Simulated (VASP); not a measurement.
Input of a VASP 6.6.1 run:

INCAR

```
ALGO     = Normal         # electronic algorithm
EDIFF    = 1E-6           # SCF threshold, eV
ENCUT    = 520            # plane-wave cutoff, eV
GGA      = PE             # functional
ISIF     = 2              # what is computed and relaxed
ISMEAR   = 0              # smearing method
LASPH    = True           # aspherical terms in the spheres
LCHARG   = True           # write CHGCAR
LELF     = True           # ELF
LREAL    = False          # projectors in reciprocal space
LVHAR    = True         
LWAVE    = False          # write WAVECAR
NBANDS   = 42             # bands
NELM     = 100            # most SCF steps
PREC     = Accurate       # precision mode
SIGMA    = 0.1            # smearing width, eV
```

The input KPOINTS:

```
k-points
0
Gamma
  4 4 4
```

POSCAR

```
Lu2SiBr2
1.0
    3.1900078500     -3.4795270800      0.0000000000
    3.1900078500      3.4795270800      0.0000000000
    0.0000000000      0.0000000000      6.1173250400
Lu Si Br
2 1 2
Direct
    0.0000000000      0.5000000000      0.9403637700
    0.5000000000      0.0000000000      0.9403637700
    0.0000000000      0.0000000000      0.5204559100
    0.5000000000      0.5000000000      0.0505635800
    0.5000000000      0.5000000000      0.7084730500
```

Potentials or basis: VASP PAW PBE potentials, release 64 (Lu, Si, Br).

Run with:

```console
$ cat potpaw_PBE.64/Lu/POTCAR potpaw_PBE.64/Si/POTCAR potpaw_PBE.64/Br/POTCAR > POTCAR
$ mpirun -np 1 vasp_std > vasp.out
```

Q: Predict the band gap on the k mesh.

A: Zero (bands 34 and 35 overlap by 0.66 eV).

Q: Estimate the largest force.

A: 17.619 eV/Å.

Q: Estimate the pressure.

A: 20.7 GPa.

Stress tensor (GPa, compression positive):
```
16.47  0.00  0.00
 0.00 14.93  0.00
 0.00  0.00 30.63
```

Caveat: the stress differs along the axes, from 15 to 31 GPa; spin-orbit coupling is left out, which moves the levels of the heavy elements; forces of over 1 eV/Å act on the atoms, so gaps and moduli don't describe the material at rest.

Cost: the PBE single point behind this (5 atoms in its input) took 5.6 min on one MPI rank of Intel Xeon 8259CL. The host was shared, so the time is rough.
